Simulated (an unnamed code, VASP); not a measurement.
ScGaS: VASP beside the unnamed code

The input INCAR:

```
PREC = Accurate
ENCUT = 520
EDIFF = 1E-7
ISMEAR = 0
SIGMA = 0.1
LREAL = F
LASPH = T
NELM = 100
ALGO = Fast
ISIF = 2
LWAVE = F
LCHARG = T
GGA = PE
LELF = T
LVHAR = T
NBANDS = 22
```

File KPOINTS:

```
regular mesh
0
Gamma
  6 6 6
```

The input POSCAR:

```
ScGaS
1.0
    4.4556948400      0.0000000000      0.0000000000
   -2.2278474200      3.8587449200      0.0000000000
    0.0000000000      0.0000000000      3.5732266400
Sc Ga S
1 1 1
Direct
    0.0000000000      0.0000000000      0.5000000000
    0.3333333300      0.6666666700      0.5000000000
    0.6666666700      0.3333333300      0.0000000000
```

Input for the unnamed code:

```yaml
crystal:
  lattice:
    - [4.45569484, 0.0, 0.0]
    - [-2.22784742, 3.85874492, 0.0]
    - [0.0, 0.0, 3.57322664]
  atoms:
    - { symbol: Sc, position: [0.0, 0.0, 0.5] }
    - { symbol: Ga, position: [0.33333333, 0.66666667, 0.5] }
    - { symbol: S, position: [0.66666667, 0.33333333, 0.0] }
basis:
  ecutwfc: 420
kpoints:
  mp_grid: { grid: [6, 6, 6] }
hamiltonian:
  xc: pbe
scf:
  occupations: { method: gaussian, width: 0.1 }
  lower_state_search: "off"
output:
  forces: true
  stress: true
  eigenvalues: true
```

Change from the starting cell: species swapped into the HoAlGa type (P-6m2, No. 187).

Alike in both runs: task single point; functional PBE; k mesh 6 × 6 × 6; occupations gaussian, width 0.1 eV; no spin polarisation.

|  | VASP | unnamed code |
| --- | --- | --- |
| version | VASP 6.6.1 | unnamed code |
| potentials or method | VASP PAW PBE potentials, release 64 (Sc_sv, Ga_d, S) | scalar-relativistic, plane waves, PAW |
| plane-wave cutoff (eV) | 520 | 420 |
| valence electrons in the cell | 30 | 30 |

|  | VASP | unnamed code | unnamed code less VASP |
| --- | --- | --- | --- |
| gap on the k mesh at the Fermi level (eV) | none | none | - |
| pressure (GPa) | 1.1 | 1.0 | -0.12 |
| traceless stress, the component that is largest in VASP (GPa) | -4.63 | -4.51 | +0.120 |

A gap of «none» marks a metal or a gap that the smearing closes.

Cost of the runs:

|  | VASP | unnamed code |
| --- | --- | --- |
| wall time | not given | 9.5 s |
| run on | 1 core | 1 thread |
| processor | virtual AMD Turin | Intel Xeon at 2.5 GHz (Skylake/Cascade Lake) |
| launch command | `mpirun -np 1 vasp_std > vasp.out` | `dft run input.yaml --threads 1 --pin off --max-ram 2560MiB --backend cpu --events-out ev --progress --plain --runs-dir out` |

Each time is that of a single run on a shared host, so it is rough. A time includes anything else that the run computed. The unnamed code was a development build. These times show the scale of the cost.
